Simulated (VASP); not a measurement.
# Ga12P13 (a cell with a defect) in VASP: further runs, part 2 of 2

VASP 6.6.1. Earlier steps stand in the parts before.

## 3. Single point, PBEsol, collinear spin

The input, INCAR:

```
  PREC = Accurate
  ENCUT = 400
  EDIFF = 1E-6
  ISMEAR = -1
  SIGMA = 0.05
  LREAL = False
  LASPH = True
  NELM = 200
  ALGO = Normal
  ISIF = 2
  LWAVE = False
  LCHARG = False
  ISPIN = 2
  MAGMOM = 0 0 0.167 0 0 0.167 0 0.167 0 0 0.167 0 0 0 0.167 0 0 0 0 0 0 0 0 0 0.167
  LORBIT = 11
  GGA = PS
  NBANDS = 132
  NELECT = 223.0
  ISYM = 0
  GGA_COMPAT = False
```

The input, KPOINTS:

```
Automatic mesh
0
Gamma
  1 1 1
  0.25 0.25 0.25
```

The input, POSCAR:

```
Ga12P13
1.0
    0.0000000000      5.4384880000      5.4384880000
    5.4384880000      0.0000000000      5.4384880000
    8.1577320000      8.1577320000      0.0000000000
Ga P
12 13
Direct
    0.9796260000      0.9923410000      0.0080330000
    0.9917170000      0.9855280000      0.6741680000
    0.5207680000      0.4802250000      0.3310160000
    0.9804670000      0.9830750000      0.3384090000
    0.4793910000      0.5209870000      0.9952430000
    0.5068340000      0.4824250000      0.6803070000
    0.9896030000      0.4929020000      0.0228930000
    0.4541930000      0.0391970000      0.2941430000
    0.0025210000      0.4924580000      0.6862340000
    0.4868510000      0.9914150000      0.9889480000
    0.0527170000      0.4636420000      0.3664280000
    0.4912670000      0.9979850000      0.6496810000
    0.1125820000      0.1178590000      0.0890890000
    0.1173720000      0.1165270000      0.7558060000
    0.6702810000      0.7092910000      0.2850340000
    0.0997390000      0.1154450000      0.4249380000
    0.6176960000      0.6196770000      0.0813660000
    0.6281720000      0.6296450000      0.7535460000
    0.1059920000      0.6190080000      0.1147570000
    0.6076060000      0.1096140000      0.4013620000
    0.1320590000      0.6126260000      0.7728120000
    0.6101610000      0.1551920000      0.0485820000
    0.1595290000      0.6183810000      0.4395380000
    0.6159280000      0.1156640000      0.7399860000
    0.7133760000      0.6551950000      0.4698900000
```

Potentials or basis: VASP PAW PBE potentials, release 64 (Ga_d, P).

Launch:

```
> cat potpaw_PBE.64/Ga_d/POTCAR potpaw_PBE.64/P/POTCAR > POTCAR
> mpirun -np 1 vasp_std > vasp.out
```

OUTCAR:

```text
PREC = Accurate
   ENCUT = 400
   EDIFF = 1E-6
   ISMEAR = -1
   LREAL = False
   LASPH = True
   NELM = 200
   ISIF = 2
   ISPIN = 2
   LORBIT = 11
   GGA = PS
   NELECT = 223.0
   ISYM = 0

 ion  position               nearest neighbor table
   1  0.980  0.992  0.008-  22 2.36  19 2.36  14 2.38  13 2.39
   2  0.992  0.986  0.674-  16 2.35  21 2.36  24 2.37  14 2.38
   3  0.521  0.480  0.331-  15 2.28  23 2.31  20 2.36  17 2.36
   4  0.980  0.983  0.338-  13 2.35  20 2.35  23 2.37  16 2.40
   5  0.479  0.521  0.995-  18 2.28  17 2.31  22 2.32  19 2.37
   6  0.507  0.482  0.680-  25 2.28  24 2.32  21 2.36  18 2.38
   7  0.990  0.493  0.023-  17 2.35  21 2.36  13 2.36  19 2.39
   8  0.454  0.039  0.294-  15 2.26  16 2.29  22 2.32  20 2.45
   9  0.003  0.492  0.686-  23 2.34  18 2.36  14 2.37  21 2.38
  10  0.487  0.991  0.989-  17 2.34  24 2.35  13 2.36  22 2.38
  11  0.053  0.464  0.366-  25 2.28  16 2.29  23 2.34  19 2.42  15 2.92
  12  0.491  0.998  0.650-  18 2.34  20 2.34  14 2.36  24 2.37
  13  0.113  0.118  0.089-   4 2.35  10 2.36   7 2.36   1 2.39
  14  0.117  0.117  0.756-  12 2.36   9 2.37   1 2.38   2 2.38
  15  0.670  0.709  0.285-  25 2.12   8 2.26   3 2.28  19 2.83  11 2.92
  16  0.100  0.115  0.425-   8 2.29  11 2.29   2 2.35   4 2.40
  17  0.618  0.620  0.081-   5 2.31  10 2.34   7 2.35   3 2.36
  18  0.628  0.630  0.754-   5 2.28  12 2.34   9 2.36   6 2.38  25 2.92
  19  0.106  0.619  0.115-   1 2.36   5 2.37   7 2.39  11 2.42  15 2.83
  20  0.608  0.110  0.401-  12 2.34   4 2.35   3 2.36   8 2.45  25 2.92
  21  0.132  0.613  0.773-   2 2.36   6 2.36   7 2.36   9 2.38
  22  0.610  0.155  0.049-   5 2.32   8 2.32   1 2.36  10 2.38
  23  0.160  0.618  0.440-   3 2.31   9 2.34  11 2.34   4 2.37
  24  0.616  0.116  0.740-   6 2.32  10 2.35   2 2.37  12 2.37
  25  0.713  0.655  0.470-  15 2.12  11 2.28   6 2.28  18 2.92  20 2.92

IMPORTANT INFORMATION: All symmetrisations will be switched off!
NOSYMM: (Re-)initialisation of all symmetry stuff for point group C_1.

----------------------------------------------------------------------------------------

                                     Primitive cell

  volume of cell :     482.5650

  direct lattice vectors                    reciprocal lattice vectors
[... 301 lines left out ...]
      5      -9.7456      1.00000
      6      -9.7273      1.00000
[... 115 lines left out ...]
    122       7.8572      0.00000
    123       8.0494      0.00000
 [bands above 123 left out]

------------------------ aborting loop because EDIFF is reached ----------------------------------------

  FORCE on cell =-STRESS in cart. coord.  units (eV):
  Direction    XX          YY          ZZ          XY          YZ          ZX
  --------------------------------------------------------------------------------------
  -------------------------------------------------------------------------------------
  Total       34.6355668     40.7425150     18.1266621    -17.5692349      1.6472142      1.8103565
  in kB      114.9945090    135.2703576     60.1828352    -58.3321056      5.4689616      6.0106148
  external PRESSURE =     103.4825673 kB  Pullay stress =       0.0000000 kB

 VOLUME and BASIS-vectors are now :
 -----------------------------------------------------------------------------
  energy-cutoff  :      400.00
  volume of cell :      482.56
      direct lattice vectors                 reciprocal lattice vectors
     0.000000000  5.438488000  5.438488000    -0.091937318  0.091937318  0.091937318
     5.438488000  0.000000000  5.438488000     0.091937318 -0.091937318  0.091937318
     8.157732000  8.157732000  0.000000000     0.061291545  0.061291545 -0.061291545

 POSITION                                       TOTAL-FORCE (eV/Angst)
 -----------------------------------------------------------------------------------
      5.46237      5.39322     10.72452        -0.002178     -0.009556     -0.005494
     10.85946     10.89312     10.75322        -0.001298      0.000220      0.007210
      5.31204      5.53253      5.44389         0.011200      0.000977      0.006138
      8.10709      8.09291     10.67870        -0.005835      0.005454     -0.010857
     10.95231     10.72609      5.44054        -0.008507      0.002543      0.000916
      8.17342      8.30617      5.38007        -0.010508     -0.008359      0.014652
[... 17 lines left out ...]
      6.66564      9.38632      3.97875         0.004444      0.003014     -0.017061
      7.39651      7.71292      7.44296        -0.014290     -0.008473     -0.011164
 -----------------------------------------------------------------------------------
    total drift:                                0.000229      0.001711     -0.001923

  FREE ENERGIE OF THE ION-ELECTRON SYSTEM (eV)
  ---------------------------------------------------
  free  energy   TOTEN  =      -105.7754699445 eV

  energy  without entropy=     -105.7061158325  energy(sigma->0) =     -105.74079289

 total charge

# of ion       s       p       d       tot
------------------------------------------
    1        0.870   0.846  10.023  11.739
    2        0.874   0.861  10.020  11.755
    3        0.904   0.917  10.030  11.851
    4        0.874   0.846  10.025  11.745
    5        0.909   0.931  10.032  11.872
    6        0.886   0.896  10.029  11.811
[... 17 lines left out ...]
   24        1.022   1.532   0.000   2.554
   25        1.062   1.510   0.000   2.573
--------------------------------------------------
tot         24.048  30.323 120.321 174.692

 magnetization (x)

# of ion       s       p       d       tot
------------------------------------------
    1        0.000   0.000   0.000   0.000
    2        0.000   0.000   0.000   0.000
    3        0.000   0.000   0.000   0.000
    4        0.000   0.000   0.000   0.000
    5        0.000   0.000   0.000   0.000
    6        0.000   0.000   0.000   0.000
[... 17 lines left out ...]
   24        0.000   0.000   0.000   0.000
   25        0.000   0.000   0.000   0.000
--------------------------------------------------
tot          0.001   0.001   0.000   0.002
```

OSZICAR:

```text
N       E                     dE             d eps       ncg     rms          rms(c)
DAV:   1     0.249351709305E+04    0.24935E+04   -0.78293E+04   536   0.217E+03
DAV:   2     0.456731682391E+03   -0.20368E+04   -0.19736E+04   544   0.624E+02
[... 13 lines left out ...]
DAV:  16    -0.105775448114E+03   -0.16415E-04   -0.63390E-05   640   0.859E-02    0.115E-02
DAV:  17    -0.105775458380E+03   -0.10266E-04   -0.31071E-05   568   0.414E-02    0.677E-03
DAV:  18    -0.105775463798E+03   -0.54178E-05   -0.17951E-05   632   0.282E-02    0.491E-03
DAV:  19    -0.105775467451E+03   -0.36530E-05   -0.10101E-05   560   0.285E-02    0.451E-03
DAV:  20    -0.105775469059E+03   -0.16086E-05   -0.60772E-06   664   0.903E-03    0.288E-03
DAV:  21    -0.105775469944E+03   -0.88512E-06   -0.21822E-06   432   0.583E-03
   1 F= -.10577547E+03 E0= -.10574079E+03  d E =-.693541E-01  mag=     0.0046
```

stdout:

```text
POSCAR found type information on POSCAR GaP
 POSCAR found :  2 types and      25 ions
 scaLAPACK will be used
 -----------------------------------------------------------------------------
|                                                                             |
|                                                                             |
|     You have a (more or less) 'large supercell' and for larger cells it     |
|     might be more efficient to use real-space projection operators.         |
|     Therefore, try LREAL= Auto in the INCAR file.                           |
|     Mind: For very accurate calculation, you might also keep the            |
|     reciprocal projection scheme (i.e. LREAL=.FALSE.).                      |
|                                                                             |
 -----------------------------------------------------------------------------

 -----------------------------------------------------------------------------
|                                                                             |
|                                                                             |
|     You enforced a specific xc type in the INCAR file but a different       |
|     I HOPE YOU KNOW WHAT YOU ARE DOING!                                     |
|                                                                             |
 -----------------------------------------------------------------------------

 LDA part: xc-table for (Slater+PW92), standard interpolation
 POSCAR, INCAR and KPOINTS ok, starting setup
 FFT: planning ... GRIDC
 FFT: planning ... GRID_SOFT
 FFT: planning ... GRID
 WAVECAR not read
 entering main loop
 the old and the new charge density differ
 old charge density:   221.00000 new  223.00000
    0.168E+01
```

It took 7.8 min on 1 thread of Oxide Virtual Turin-like, shared host; peak memory 0.58 GiB.

Results:

```
Free energy                                           : -105.7755 eV
Largest force                                         : 0.020 eV/Å
Net moment                                            : 0.01 μB per cell
Valence electrons inside the program's atomic spheres : Ga 11.74, 11.76, 11.85, 11.87, 11.81, 11.75, 11.77, 11.84, 11.78 (each value once); P 2.55, 2.54, 2.58, 2.57, 2.56, 2.51 (each value once)
```

Forces in eV/Å, atoms in the order of the input:
```
Ga  -0.002 -0.010 -0.005
Ga  -0.001  0.000  0.007
Ga   0.011  0.001  0.006
Ga  -0.006  0.005 -0.011
Ga  -0.009  0.003  0.001
Ga  -0.011 -0.008  0.015
Ga   0.000  0.006  0.004
Ga  -0.009  0.000 -0.012
Ga   0.000 -0.002  0.006
Ga   0.002  0.002  0.009
Ga   0.008  0.010 -0.009
Ga   0.004 -0.003  0.001
P    0.003 -0.009  0.007
P   -0.003  0.002 -0.003
P    0.010  0.002 -0.009
P    0.008  0.001  0.009
P   -0.002  0.000 -0.009
P    0.012  0.010 -0.008
P   -0.008 -0.002  0.008
P    0.007 -0.004  0.008
P   -0.010 -0.006  0.004
P    0.004  0.002  0.007
P    0.001  0.004  0.002
P    0.004  0.003 -0.017
P   -0.014 -0.008 -0.011
```

Levels at points of the mesh, in eV from the Fermi level:
Spin up:
```tsv
k point	band 110	band 111	band 112	band 113	band 114	band 115
(0.25, 0.25, 0.25)	-1.41	-1.15	0.00	0.52	0.62	0.73
```
Spin down:
```csv
k point,band 109,band 110,band 111,band 112,band 113,band 114
"(0.25, 0.25, 0.25)",-1.86,-1.41,-1.15,0.00,0.52,0.62
```

Caveat: the k points lie up to 1.00 Å⁻¹ apart, too coarse for converged energies, forces and pressures; the cell carries a net charge on a neutralising background, which shifts energy and pressure; the cell is charged against a uniform background, so pressure and absolute levels hang on convention; the PAW data sets were made with another functional, which shifts forces and pressure a little.
